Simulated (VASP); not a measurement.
Input of a VASP 6.6.1 run:

The input POSCAR:

```
KMgF3
1.0
    3.9298289100      0.0000000000      0.0000000000
    0.0000000000      3.9298289100      0.0000000000
    0.0000000000      0.0000000000      3.9298289100
K Mg F
1 1 3
Direct
    0.5000000000      0.5000000000      0.5000000000
    0.0000000000      0.0000000000      0.0000000000
    0.5000000000      0.0000000000      0.0000000000
    0.0000000000      0.5000000000      0.0000000000
    0.0000000000      0.0000000000      0.5000000000
```

The input INCAR.step1:

```
SYSTEM = KMgF3
PREC = Accurate ; ENCUT = 520
ISMEAR = -1 ; SIGMA = 0.02
LREAL = .False. ; LASPH = .True.
NELM = 100 ; GGA = PE
ALGO = Normal ; EDIFF = 1E-4
LWAVE = .True. ; LCHARG = .False.
```

Contents of INCAR.step2:

```
SYSTEM = KMgF3
PREC = Accurate ; ENCUT = 520
EDIFF = 1E-6 ; ISMEAR = -1
SIGMA = 0.02 ; LREAL = .False.
LASPH = .True. ; NELM = 100
ALGO = Normal ; ISIF = 2
LWAVE = .False. ; LCHARG = .False.
METAGGA = R2SCAN ; LMIXTAU = .True.
IBRION = 2 ; NSW = 50
EDIFFG = -0.01 ; ISTART = 1
```

Contents of KPOINTS:

```
regular mesh
0
Gamma
  8 8 8
  0 0 0
```

Potentials or basis: VASP PAW PBE potentials, release 64 (K_sv, Mg, F).

Launch:

```console
$ cat potpaw_PBE.64/K_sv/POTCAR potpaw_PBE.64/Mg/POTCAR potpaw_PBE.64/F/POTCAR > POTCAR
$ cp INCAR.step1 INCAR
$ mpirun -np 1 vasp_std > vasp.out
$ cp INCAR.step2 INCAR
$ mpirun -np 1 vasp_std > vasp.out
```

**Question.** Estimate the band gap on the k mesh.

**Answer.** 8.59 eV (least direct gap 8.91 eV).

Final structure:
```xyz
5
Lattice="3.9298 0.0000 0.0000 0.0000 3.9298 0.0000 0.0000 0.0000 3.9298" Properties=species:S:1:pos:R:3 pbc="T T T"
K     1.9649    1.9649    1.9649
Mg    0.0000    0.0000    0.0000
F     1.9649    0.0000    0.0000
F     0.0000    1.9649    0.0000
F     0.0000    0.0000    1.9649
```

Caveat: the relaxation stopped at its first step, so nothing moved. A k mesh can miss the band edges.

Cost: the r2SCAN relaxation behind this (5 atoms in its input) needed 2.1 min on one MPI rank of Intel Xeon (Emerald Rapids). The host was shared with other jobs, which can slow a run.
